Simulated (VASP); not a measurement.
# MgS (P6_3mc) in VASP: dielectric tensor with LDA

Aim: the dielectric tensor of MgS with LDA.

Program: VASP 6.6.1. These are calculated values, not measurements. Logs are shortened: lines on timing, memory, paths and dates and some standing lists are left out, and cuts for length are marked.

### 1 The cell of the first run

It takes space group P6_3mc (No. 186, hexagonal). Conventional cell: a = 4.035 Å, b = 4.035 Å, c = 6.432 Å, α = 90.00°, β = 90.00°, γ = 120.00°. Within 3.2 Å of Mg (site symmetry 3m) lie 4 S at 2.45 to 2.47 Å. Within 3.2 Å of S (site symmetry 3m) lie 4 Mg at 2.45 to 2.47 Å.

### 2 Dielectric tensor, LDA

Input file INCAR:

```
SYSTEM = MgS
  PREC = Accurate
  ENCUT = 520
  EDIFF = 1E-8
  ISMEAR = 0
  SIGMA = 0.01
  LREAL = .False.
  LASPH = .True.
  NELM = 120
  ALGO = Normal
  ISIF = 2
  LWAVE = .False.
  LCHARG = .False.
  LEPSILON = .True.
  GGA_COMPAT = .False.
```

Input file KPOINTS:

```
regular mesh
0
Gamma
  5 5 3
  0 0 0
```

Input file POSCAR:

```
MgS
1.0
    4.0346220000      0.0000000000      0.0000000000
   -2.0173110000      3.4940851467      0.0000000000
    0.0000000000      0.0000000000      6.4322940000
Mg S
2 2
Direct
    0.6666666667      0.3333333333      0.4957550000
    0.3333333333      0.6666666667      0.9957550000
    0.3333333333      0.6666666667      0.3792440000
    0.6666666667      0.3333333333      0.8792440000
```

Potentials or basis: VASP PAW LDA potentials, release 64 (Mg, S).

The run is started by

```console
$ cat potpaw_LDA.64/Mg/POTCAR potpaw_LDA.64/S/POTCAR > POTCAR
$ mpirun -np 1 vasp_std > vasp.out
```

OUTCAR:

```text
SYSTEM = MgS
   PREC = Accurate
   ENCUT = 520
   EDIFF = 1E-8
   ISMEAR = 0
   LREAL = .False.
   LASPH = .True.
   NELM = 120
   ISIF = 2
   LEPSILON = .True.

 ion  position               nearest neighbor table
   1  0.667  0.333  0.496-   3 2.45   3 2.45   3 2.45   4 2.47
   2  0.333  0.667  0.996-   4 2.45   4 2.45   4 2.45   3 2.47
   3  0.333  0.667  0.379-   1 2.45   1 2.45   1 2.45   2 2.47
   4  0.667  0.333  0.879-   2 2.45   2 2.45   2 2.45   1 2.47

  LATTYP: Found a hexagonal cell.
 ALAT       =     4.0346220000
 C/A-ratio  =     1.5942742591

  Lattice vectors:

 A1 = (   4.0346220000,   0.0000000000,   0.0000000000)
 A2 = (  -2.0173110000,   3.4940851467,   0.0000000000)
 A3 = (   0.0000000000,   0.0000000000,   6.4322940000)

Analysis of symmetry for initial positions (statically):
=====================================================================
 Subroutine PRICEL returns:
 Original cell was already a primitive cell.

 Routine SETGRP: Setting up the symmetry group for a
 hexagonal supercell.

 Subroutine GETGRP returns: Found 12 space group operations
 (whereof  6 operations were pure point group operations)
 out of a pool of 24 trial point group operations.

The static configuration has the point symmetry C_3v.
 The point group associated with its full space group is C_6v.

Analysis of symmetry for dynamics (positions and initial velocities):
=====================================================================
 Subroutine PRICEL returns:
 Original cell was already a primitive cell.

 Routine SETGRP: Setting up the symmetry group for a
 hexagonal supercell.

 Subroutine GETGRP returns: Found 12 space group operations
 (whereof  6 operations were pure point group operations)
 out of a pool of 24 trial point group operations.

The dynamic configuration has the point symmetry C_3v.
 The point group associated with its full space group is C_6v.

 Subroutine INISYM returns: Found 12 space group operations
 (whereof  6 operations are pure point group operations),
 and found     1 'primitive' translations
[... 303 lines left out ...]
      2.01731      1.16470      3.18884         0.000000     -0.000000      0.053173
     -0.00000      2.32939      6.40499        -0.000000     -0.000000      0.053173
     -0.00000      2.32939      2.43941         0.000000     -0.000000     -0.053173
      2.01731      1.16470      5.65556        -0.000000      0.000000     -0.053173
 -----------------------------------------------------------------------------------
    total drift:                               -0.000000      0.000000      0.000122

  FREE ENERGIE OF THE ION-ELECTRON SYSTEM (eV)
  ---------------------------------------------------
  free  energy   TOTEN  =       -18.7917926360 eV

  energy  without entropy=      -18.7917926360  energy(sigma->0) =      -18.79179264

 HEAD OF MICROSCOPIC STATIC DIELECTRIC TENSOR (INDEPENDENT PARTICLE, excluding Hartree and local field effects)
 ------------------------------------------------------
           4.748045     0.000000    -0.000000
           0.000000     4.748045     0.000000
           0.000000     0.000000     4.801368
 ------------------------------------------------------

 Free energy of the ion-electron system (eV)
  ---------------------------------------------------
  ---------------------------------------------------
  free energy    TOTEN  =        -0.87888638 eV

  energy without entropy =       -0.87888638

------------------------ aborting loop because EDIFF is reached ----------------------------------------

--------------------------------------- Ionic step        2  -------------------------------------------

------------------------ aborting loop because EDIFF is reached ----------------------------------------

--------------------------------------- Ionic step        3  -------------------------------------------

 Free energy of the ion-electron system (eV)
  ---------------------------------------------------
  ---------------------------------------------------
  free energy    TOTEN  =        -0.90001082 eV

  energy without entropy =       -0.90001082

------------------------ aborting loop because EDIFF is reached ----------------------------------------

 PIEZOELECTRIC TENSOR FIELD DIRECTION 3  (e Angst)
 -----------------------------------------------------------------------------
     1.15001  0.00000 -0.00000           ( -0.03173  0.00000  0.00000)
     0.00000  1.15001  0.00000           (  0.00000 -0.03173 -0.00000)
    -0.00000  0.00000 -2.10944           (  0.00000 -0.00000  0.06766)

 PIEZOELECTRIC TENSOR FIELD DIRECTION 3  (C/m^2)
 -----------------------------------------------------------------------------
     0.20319  0.00000 -0.00000
     0.00000  0.20319  0.00000
    -0.00000  0.00000 -0.37271

 MACROSCOPIC STATIC DIELECTRIC TENSOR (including local field effects in DFT)
 ------------------------------------------------------
           4.218051     0.000000     0.000000
           0.000000     4.218051     0.000000
           0.000000     0.000000     4.303984
 ------------------------------------------------------

 PIEZOELECTRIC TENSOR (including local field effects)  for field in x, y, z        (e  Angst)
          XX          YY          ZZ          XY          YZ          ZX
  --------------------------------------------------------------------------------
  x     0.00000     0.00000    -0.00000     0.00000     0.00000     1.16918
  y     0.00000     0.00000     0.00000     0.00000     1.16918     0.00000
  z     1.15001     1.15001    -2.10944     0.00000     0.00000    -0.00000

 PIEZOELECTRIC TENSOR (including local field effects)  for field in x, y, z        (C/m^2)
          XX          YY          ZZ          XY          YZ          ZX
  --------------------------------------------------------------------------------
  x     0.00000     0.00000    -0.00000     0.00000     0.00000     0.20658
  y     0.00000     0.00000     0.00000     0.00000     0.20658     0.00000
  z     0.20319     0.20319    -0.37271     0.00000     0.00000    -0.00000

 BORN EFFECTIVE CHARGES (including local field effects) (in |e|, cummulative output)
 ---------------------------------------------------------------------------------
 ion    1
    1     1.90295     0.00000     0.00000
    2    -0.00000     1.90295     0.00000
    3    -0.00000    -0.00000     1.96608
 ion    2
    1     1.90295     0.00000     0.00000
    2    -0.00000     1.90295     0.00000
    3     0.00000     0.00000     1.96608
 ion    3
    1    -1.90295     0.00000     0.00000
    2     0.00000    -1.90295     0.00000
    3     0.00000     0.00000    -1.96608
 ion    4
    1    -1.90295     0.00000     0.00000
    2     0.00000    -1.90295    -0.00000
    3     0.00000    -0.00000    -1.96608
```

stdout:

```text
POSCAR found type information on POSCAR MgS
 POSCAR found :  2 types and       4 ions
 scaLAPACK will be used
 LDA part: xc-table for (Slater(with rela. corr.)+CA(PZ))
 , standard interpolation
 POSCAR, INCAR and KPOINTS ok, starting setup
 FFT: planning ... GRIDC
 FFT: planning ... GRID_SOFT
 FFT: planning ... GRID
 WAVECAR not read
 entering main loop
 Linear response reoptimize wavefunctions to high precision
 Linear response G [H, r] |phi>, progress :
  Direction:   1
 Linear response G [H, r] |phi>, progress :
  Direction:   2
 Linear response G [H, r] |phi>, progress :
  Direction:   3
 Linear response to external field (no local field effect), progress :
  Direction:   1
 dielectric tensor                  component  1 :     4.176    -1.064    -0.214
 Linear response to external field (no local field effect), progress :
  Direction:   2
 dielectric tensor                  component  2 :    -1.064     5.320    -0.222
 Linear response to external field (no local field effect), progress :
  Direction:   3
 dielectric tensor                  component  3 :    -0.213    -0.222     4.801
 Linear response to external field, progress :
  Direction:   1
 dielectric tensor                  component  1 :     4.218    -0.294     0.000
 Linear response to external field, progress :
  Direction:   2
 dielectric tensor                  component  2 :    -0.664     4.218    -0.000
 Linear response to external field, progress :
  Direction:   3
 dielectric tensor                  component  3 :    -0.210    -0.216     4.304
 Born effective charges drift removed
```

Run time: 2.3 min. Hardware: 1 thread of Intel Xeon Platinum 8259CL at 2.50GHz (Skylake/Cascade Lake), shared host; peak memory 0.22 GiB.

What came out:

* Band gap on the k mesh: 3.16 eV
* Electronic dielectric tensor (diagonal): 4.22, 4.22, 4.30
* Born charges (mean of the diagonal): Mg +1.92; S -1.92 e

Electronic dielectric tensor:
```
4.22 0.00 0.00
0.00 4.22 0.00
0.00 0.00 4.30
```

Born effective charge tensors (e):
atom 1, Mg
```
1.90 0.00 0.00
0.00 1.90 0.00
0.00 0.00 1.97
```
atom 2, Mg
```
1.90 0.00 0.00
0.00 1.90 0.00
0.00 0.00 1.97
```
atom 3, S
```
-1.90  0.00  0.00
 0.00 -1.90  0.00
 0.00  0.00 -1.97
```
atom 4, S
```
-1.90  0.00  0.00
 0.00 -1.90  0.00
 0.00  0.00 -1.97
```
